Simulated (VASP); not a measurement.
# Ir2Ru (P-3m1) in VASP: relaxation of cell and atoms with PBE

Aim: the relaxation of cell and atoms of Ir2Ru with PBE.

Everything below comes from runs of VASP 6.6.1. Logs are shortened: lines on timing, memory, paths and dates and some standing lists are left out, and cuts for length are marked.

**1. The cell of the first run**

The structure is trigonal, space group P-3m1 (No. 164). The conventional cell has a = 2.738 Å, b = 2.738 Å, c = 6.618 Å, α = 90.00°, β = 90.00°, γ = 120.00°. Ru (site symmetry -3m) has 6 Ir at 2.69 Å and 6 Ru at 2.74 Å within 3.5 Å. Ir (site symmetry 3m) has 3 Ru at 2.69 Å and 9 Ir at 2.74 to 2.77 Å within 3.5 Å.

**2. Relaxation of cell and atoms, PBE**

The input, INCAR:

```
SYSTEM = Ir2Ru
ALGO = Normal
EDIFF = 1E-7
EDIFFG = -0.01
ENCUT = 500
GGA = PE
GGA_COMPAT = .FALSE.
IBRION = 2
ISIF = 3
ISMEAR = 0
LASPH = .TRUE.
LCHARG = .FALSE.
LREAL = .FALSE.
LWAVE = .FALSE.
NELM = 120
NELMIN = 4
NSW = 100
PREC = Accurate
SIGMA = 0.1
```

The input, KPOINTS:

```
k-points
0
G
  18 18 8
  0 0 0
```

The input, POSCAR:

```
Ir2Ru
1.0
    2.7376157822      0.0000000000      0.0000000000
   -1.3688078911      2.3708448132      0.0000000000
    0.0000000000      0.0000000000      6.6181558313
Ru Ir
1 2
Direct
    0.0000000000      0.0000000000      0.0000000000
    0.3333333333      0.6666666667      0.6720359900
    0.6666666667      0.3333333333      0.3279640100
```

Potentials or basis: VASP PAW PBE potentials, release 64 (Ru_pv, Ir).

Launch:

```
$ cat potpaw_PBE.64/Ru_pv/POTCAR potpaw_PBE.64/Ir/POTCAR > POTCAR
$ mpirun -np 1 vasp_std > vasp.out
```

OUTCAR:

```text
SYSTEM = Ir2Ru
   EDIFF = 1E-7
   EDIFFG = -0.01
   ENCUT = 500
   GGA = PE
   IBRION = 2
   ISIF = 3
   ISMEAR = 0
   LASPH = .TRUE.
   LREAL = .FALSE.
   NELM = 120
   NELMIN = 4
   NSW = 100
   PREC = Accurate

 ion  position               nearest neighbor table
   1  0.000  0.000  0.000-   2 2.69   3 2.69   3 2.69   2 2.69   3 2.69   2 2.69
   2  0.333  0.667  0.672-   1 2.69   1 2.69   1 2.69   3 2.77   3 2.77   3 2.77
   3  0.667  0.333  0.328-   1 2.69   1 2.69   1 2.69   2 2.77   2 2.77   2 2.77

  LATTYP: Found a hexagonal cell.
 ALAT       =     2.7376157822
 C/A-ratio  =     2.4174889239

  Lattice vectors:

 A1 = (   2.7376157822,   0.0000000000,   0.0000000000)
 A2 = (  -1.3688078911,   2.3708448132,   0.0000000000)
 A3 = (   0.0000000000,   0.0000000000,   6.6181558313)

Analysis of symmetry for initial positions (statically):
=====================================================================
 Subroutine PRICEL returns:
 Original cell was already a primitive cell.

 Routine SETGRP: Setting up the symmetry group for a
 hexagonal supercell.

 Subroutine GETGRP returns: Found 12 space group operations
 (whereof 12 operations were pure point group operations)
 out of a pool of 24 trial point group operations.

The static configuration has the point symmetry D_3d.

Analysis of symmetry for dynamics (positions and initial velocities):
=====================================================================
 Subroutine PRICEL returns:
 Original cell was already a primitive cell.

 Routine SETGRP: Setting up the symmetry group for a
 hexagonal supercell.

 Subroutine GETGRP returns: Found 12 space group operations
 (whereof 12 operations were pure point group operations)
 out of a pool of 24 trial point group operations.

The dynamic configuration has the point symmetry D_3d.

 Subroutine INISYM returns: Found 12 space group operations
 (whereof 12 operations are pure point group operations),
 and found     1 'primitive' translations

----------------------------------------------------------------------------------------

                                     Primitive cell

  volume of cell :      42.9549

  direct lattice vectors                    reciprocal lattice vectors
     2.737615782  0.000000000  0.000000000     0.365281354  0.210895288  0.000000000
    -1.368807891  2.370844813  0.000000000     0.000000000  0.421790576  0.000000000
     0.000000000  0.000000000  6.618155831     0.000000000  0.000000000  0.151099494

  length of vectors
     2.737615782  2.737615782  6.618155831     0.421790576  0.421790576  0.151099494

  position of ions in fractional coordinates (direct lattice)
     0.000000000  0.000000000  0.000000000
     0.333333333  0.666666667  0.672035990
     0.666666667  0.333333333  0.327964010

  ion indices of the primitive-cell ions
   primitive index   ion index
                 1           1
                 2           2
                 3           3

----------------------------------------------------------------------------------------

 KPOINTS: k-points

Automatic generation of k-mesh.
 Grid dimensions read from file:
 generate k-points for:   18   18    8

 Generating k-lattice:

  Cartesian coordinates                     Fractional coordinates (reciprocal lattice)
     0.020293409  0.011716405  0.000000000     0.055555556 -0.000000000  0.000000000
     0.000000000  0.023432810  0.000000000     0.000000000  0.055555556  0.000000000
     0.000000000  0.000000000  0.018887437     0.000000000  0.000000000  0.125000000

  Length of vectors
     0.023432810  0.023432810  0.018887437

  Shift w.r.t. Gamma in fractional coordinates (k-lattice)
     0.000000000  0.000000000  0.000000000

 Subroutine IBZKPT returns following result:
 ===========================================

 Found    266 irreducible k-points:

 Following reciprocal coordinates:
            Coordinates               Weight
  0.000000  0.000000  0.000000      1.000000
  0.055556  0.000000  0.000000      6.000000
  0.111111  0.000000  0.000000      6.000000
  0.166667 -0.000000  0.000000      6.000000
  0.222222  0.000000  0.000000      6.000000
  0.277778 -0.000000  0.000000      6.000000
[... 16 lines left out ...]
  0.333333  0.111111  0.000000     12.000000
  0.388889  0.111111  0.000000     12.000000
 [... further k-points ...]
   k-points           NKPTS =    266   k-points in BZ     NKDIM =    266   number of bands    NBANDS=     20
   number of dos      NEDOS =    301   number of ions     NIONS =      3
   total plane-waves  NPLWV =  19200
   dimension x,y,z NGX =    20 NGY =   20 NGZ =   48
   dimension x,y,z NGXF=    40 NGYF=   40 NGZF=   96
   ions per type =               1   2
   NGX,Y,Z   is equivalent  to a cutoff of  12.15, 12.15, 12.06 a.u.
   NGXF,Y,Z  is equivalent  to a cutoff of  24.29, 24.29, 24.11 a.u.
 SYSTEM =  Ir2Ru
   PREC   = accura    normal or accurate (medium, high low for compatibility)
   ISTART =      0    job   : 0-new  1-cont  2-samecut
   ICHARG =      2    charge: 1-file 2-atom 10-const
   ISPIN  =      1    spin polarized calculation?
   LNONCOLLINEAR =      F non collinear calculations
   LSORBIT =      F    spin-orbit coupling
   LASPH  =      T    aspherical Exc in radial PAW
   ENCUT  =  500.0 eV  36.75 Ry    6.06 a.u.   4.99  4.99 12.07*2*pi/ulx,y,z
   NELM   =    120;   NELMIN=  4; NELMDL= -5     # of ELM steps
   EDIFF  = 0.1E-06   stopping-criterion for ELM
   LREAL  =      F    real-space projection
   EDIFFG = -.1E-01   stopping-criterion for IOM
   NSW    =    100    number of steps for IOM
   IBRION =      2    ionic relax: 0-MD 1-quasi-New 2-CG
   NFREE  =      1    steps in history (QN), initial steepest desc. (CG)
   ISIF   =      3    stress and relaxation
   ISYM   =      2    0-nonsym 1-usesym 2-fastsym
   POTIM  = 0.5000    time-step for ionic-motion
   TEBEG  =    0.0;   TEEND  =   0.0 temperature during run
   PSTRESS=    0.0 pullay stress
   NELECT =      32.0000    total number of electrons
   NUPDOWN=      -1.0000    fix difference up-down
   EMIN   =  10.00;   EMAX   =-10.00  energy-range for DOS
   EFERMI =   0.00;   METHOD = LEGACY
   ISMEAR =     0;   SIGMA  =   0.10  broadening in eV -4-tet -1-fermi 0-gaus
   EFERMI_NEDOS =   21; number of points for ismear=-14 and -15
   IALGO  =     38    algorithm
   IMIX   =      4    mixing-type and parameters
     AMIX     =   0.40;   BMIX     =  1.00
     AMIX_MAG =   1.60;   BMIX_MAG =  1.00
  volume/ion in A,a.u.               =      14.32        96.62
  Fermi-wavevector in a.u.,A,eV,Ry     =   1.484069  2.804483 29.966279  2.202459
  Thomas-Fermi vector in A             =   2.597651
   LORBIT       =      0    0 simple, 1 ext, 2 COOP (PROOUT), +10 PAW based schemes
   GGA     = PE    functional components
   LHFCALC =     F    Hartree Fock is set to
   AEXX    =    0.0000 exact exchange contribution
   IVDW    =     0    specifies the selected vdW correction
   LEPSILON=     F    determine dielectric tensor
   LRPA    =     F    only Hartree local field effects (RPA)
 conjugate gradient relaxation of ions
 non-spin polarized calculation
 Gauss-broadening in eV      SIGMA  =   0.10
  energy-cutoff  :      500.00
  volume of cell :       42.95
 maximum number of plane-waves:      1113
   NGX =  9   NGY =  9   NGZ = 25

--------------------------------------- Ionic step        1  -------------------------------------------

 number of electron      31.9999999 magnetization

 Free energy of the ion-electron system (eV)
  ---------------------------------------------------
  ext. energy  EPLUGINS =         0.00000000
  ---------------------------------------------------
  free energy    TOTEN  =       -26.99128570 eV

  energy without entropy =      -26.97540852  energy(sigma->0) =      -26.98334711

------------------------ aborting loop because EDIFF is reached ----------------------------------------

  FORCE on cell =-STRESS in cart. coord.  units (eV):
  Direction    XX          YY          ZZ          XY          YZ          ZX
  --------------------------------------------------------------------------------------
  -------------------------------------------------------------------------------------
  Total       -0.9799598     -0.9799598      1.1474133      0.0000000      0.0000000      0.0000000
  in kB      -36.5515877    -36.5515877     42.7974469      0.0000000      0.0000000      0.0000000
  external PRESSURE =     -10.1019095 kB  Pullay stress =       0.0000000 kB
[... 207 lines left out ...]
  energy  without entropy=      -26.9860399434  energy(sigma->0) =      -26.99415460

--------------------------------------- Ionic step        7  -------------------------------------------

 number of electron      31.9999993 magnetization

 Free energy of the ion-electron system (eV)
  ---------------------------------------------------
  ext. energy  EPLUGINS =         0.00000000
  ---------------------------------------------------
  free energy    TOTEN  =       -27.00228658 eV

  energy without entropy =      -26.98606759  energy(sigma->0) =      -26.99417708

 E-fermi :  10.7280     XC(G=0): -13.8963

 val. band max:       10.7250968434   @ k =   0.2222   0.0556   0.0000
 cond. band min:      10.7332175723   @ k =   0.5000   0.0000   0.5000
 fundamental gap:      0.0081207289
 Fermi energy:        10.7279988015

 k-point     1 :       0.0000    0.0000    0.0000
  band No.  band energies     occupation
      1     -32.4545      2.00000
      2     -31.9754      2.00000
      3     -31.9754      2.00000
      4       0.6146      2.00000
      5       2.8568      2.00000
      6       4.3312      2.00000
[... 12 lines left out ...]
     19      10.6250      1.85468
[... 513 lines left out ...]
      4       3.8280      2.00000
      5       4.2600      2.00000
      6       4.3028      2.00000
[... 12 lines left out ...]
     19      13.7820      0.00000
     20      15.0434      0.00000

 [... further k-points ...]

------------------------ aborting loop because EDIFF is reached ----------------------------------------

  FORCE on cell =-STRESS in cart. coord.  units (eV):
  Direction    XX          YY          ZZ          XY          YZ          ZX
  --------------------------------------------------------------------------------------
  -------------------------------------------------------------------------------------
  Total        0.0062726      0.0062726     -0.0067013      0.0000000     -0.0000000      0.0000000
  in kB        0.2347128      0.2347128     -0.2507541      0.0000000     -0.0000000      0.0000000
  external PRESSURE =       0.0728905 kB  Pullay stress =       0.0000000 kB
[... 18 lines left out ...]
  FREE ENERGIE OF THE ION-ELECTRON SYSTEM (eV)
  ---------------------------------------------------
  free  energy   TOTEN  =       -27.0022865788 eV

  energy  without entropy=      -26.9860675880  energy(sigma->0) =      -26.99417708

 reached required accuracy - stopping structural energy minimisation
```

Wall time 11 min (1 thread of Oxide Virtual Turin-like, shared host); peak memory 0.3 GiB.

Results:

* Free energy: -27.0023 eV
* Relaxed volume: 14.27 Å³/atom
* Relaxed cell: a = 2.721 Å, b = 2.721 Å, c = 6.677 Å, α = 90.00°, β = 90.00°, γ = 120.00°
* Space group after relaxing (to 0.1 Å): P-3m1 (No. 164)
* Energy gained by relaxing: 3.7 meV/atom
* Ionic steps: 7
* Pressure after relaxing: 0.0 GPa
* Largest force after relaxing: 0.005 eV/Å
* Band gap on the k mesh: zero (bands 16 and 17 overlap by 3.06 eV)

Forces in eV/Å, atoms in the order of the input:
```
Ru   0.000  0.000  0.000
Ir   0.000  0.000  0.005
Ir   0.000  0.000 -0.005
```

The path:
```csv
step,energy change (eV),largest force (eV/Å),pressure (GPa),volume (Å³)
1,0.0000,0.0135,-1.01,42.95
2,0.0128,0.0585,3.79,42.38
3,-0.0107,0.0182,0.72,42.73
4,-0.0093,0.0208,-1.87,43.06
5,-0.0110,0.0195,-0.01,42.82
6,-0.0110,0.0194,-0.03,42.82
7,-0.0110,0.0045,0.01,42.82
```

Final structure:
```
CELL_PARAMETERS angstrom
2.72123 0.00000 0.00000
-1.36062 2.35666 0.00000
0.00000 0.00000 6.67664
ATOMIC_POSITIONS crystal
Ru 0.00000 0.00000 0.00000
Ir 0.33333 0.66667 0.67214
Ir 0.66667 0.33333 0.32786
```

Levels at points of the mesh, in eV from the Fermi level:
```tsv
k point	band 13	band 14	band 15	band 16	band 17	band 18	band 19	band 20
(0.00, 0.00, 0.00)	-2.72	-2.72	-2.59	-0.74	-0.74	-0.10	-0.10	0.39
(0.50, 0.00, 0.00)	-2.43	1.11	1.17	1.34	1.71	1.75	2.27	3.46
(0.00, 0.00, 0.50)	-2.55	-2.55	-1.08	-1.08	-0.74	-0.74	-0.08	1.19
(0.50, 0.00, 0.50)	-0.55	-0.11	0.01	1.15	1.16	1.32	1.57	4.10
```

Caveat: spin-orbit coupling is left out, which moves the levels of the heavy elements.
